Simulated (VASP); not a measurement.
The system is RuAuCl4.

```
Ru Au Cl
1.0
     5.24868    0.00000    0.00000
     0.00000    5.24868    0.00000
     0.00000    0.00000    5.24868
Ru Au Cl
1 1 4
Direct
  0.50000 0.50000 0.50000
  0.00000 0.00000 0.00000
  0.19778 0.19778 0.19778
  0.80222 0.80222 0.19778
  0.80222 0.19778 0.80222
  0.19778 0.80222 0.80222
```

The cell was generated, and may not be a known phase.

| Quantity | Value |
| --- | --- |
| Program | VASP 6.6.1 |
| Task | relaxation of cell and atoms |
| Functional | PBE |
| Potentials or basis | VASP PAW PBE potentials, release 64 (Ru_pv, Au, Cl) |
| Cutoff | 600 eV |
| k mesh | 2 × 2 × 2 |
| Occupations | gaussian, width 0.15 eV |
| Spin | collinear spin, ferromagnetic start |
| Starting moments | [1.0, 0.0, 0.0, 0.0, 0.0, 0.0] μB |

At the start: pressure 67.3 GPa; volume 24.10 Å³/atom.

Problem. How do energy, volume and symmetry change on relaxing?

Solution. Over 16 steps the energy falls by 3750.8 meV/atom and the volume is 28.67 Å³/atom (+19.0 %); space group P-43m (No. 215, to 0.1 Å) before and after; moment 0.00 μB per cell.

The path:
| step | energy change (eV) | largest force (eV/Å) | pressure (GPa) | volume (Å³) |
| --- | --- | --- | --- | --- |
| 1 | 0.0000 | 27.5960 | 67.26 | 144.59 |
| 2 | -20.2479 | 1.8227 | 1.58 | 476.45 |
| 3 | -20.4872 | 1.6280 | 1.10 | 470.95 |
| 4 | -20.5852 | 1.3153 | 0.87 | 461.81 |
| 5 | -20.8506 | 0.0058 | -0.35 | 413.72 |
| 6 | -21.1732 | 1.1848 | -4.57 | 256.05 |
| 7 | -21.9144 | 1.1665 | -4.82 | 195.05 |
| 8 | -21.5162 | 2.4179 | -0.14 | 168.56 |
| 9 | -21.9620 | 1.2187 | -4.45 | 190.68 |
| 10 | -21.9608 | 1.3351 | -4.02 | 186.29 |
| 11 | -21.9632 | 1.3075 | -4.12 | 187.19 |
| 12 | -22.4509 | 0.5745 | -0.45 | 170.48 |
| 13 | -22.4704 | 0.2956 | 0.79 | 166.81 |
| 14 | -22.4704 | 0.3284 | 0.65 | 167.20 |
| 15 | -22.4925 | 0.1733 | 0.46 | 169.08 |
| 16 | -22.5051 | 0.0498 | 0.29 | 172.04 |

Final structure:
```cif
data_structure
_symmetry_space_group_name_H-M 'P 1'
_symmetry_Int_Tables_number 1
_cell_length_a 5.5618
_cell_length_b 5.5618
_cell_length_c 5.5618
_cell_angle_alpha 90.000
_cell_angle_beta 90.000
_cell_angle_gamma 90.000
_cell_volume 172.04
loop_
_atom_site_label
_atom_site_type_symbol
_atom_site_fract_x
_atom_site_fract_y
_atom_site_fract_z
_atom_site_occupancy
Ru1 Ru 0.50000 0.50000 0.50000 1
Au1 Au 0.00000 0.00000 0.00000 1
Cl1 Cl 0.26763 0.26763 0.26763 1
Cl2 Cl 0.73237 0.73237 0.26763 1
Cl3 Cl 0.73237 0.26763 0.73237 1
Cl4 Cl 0.26763 0.73237 0.73237 1
```

Caveat: the k points lie up to 0.56 Å⁻¹ apart in the final cell; the volume moved by over 15 % at a fixed basis, so the end points are rough; the relaxation stopped at a loose force limit of 0.08 eV/Å, so its end isn't a converged minimum.

The PBE cell relaxation behind this (6 atoms in its input) took 42 min of wall time on one MPI rank of Intel Xeon 8259CL. Launch command: `mpirun -np 1 vasp_std > vasp.out`. The host was shared with other jobs, which can slow a run.
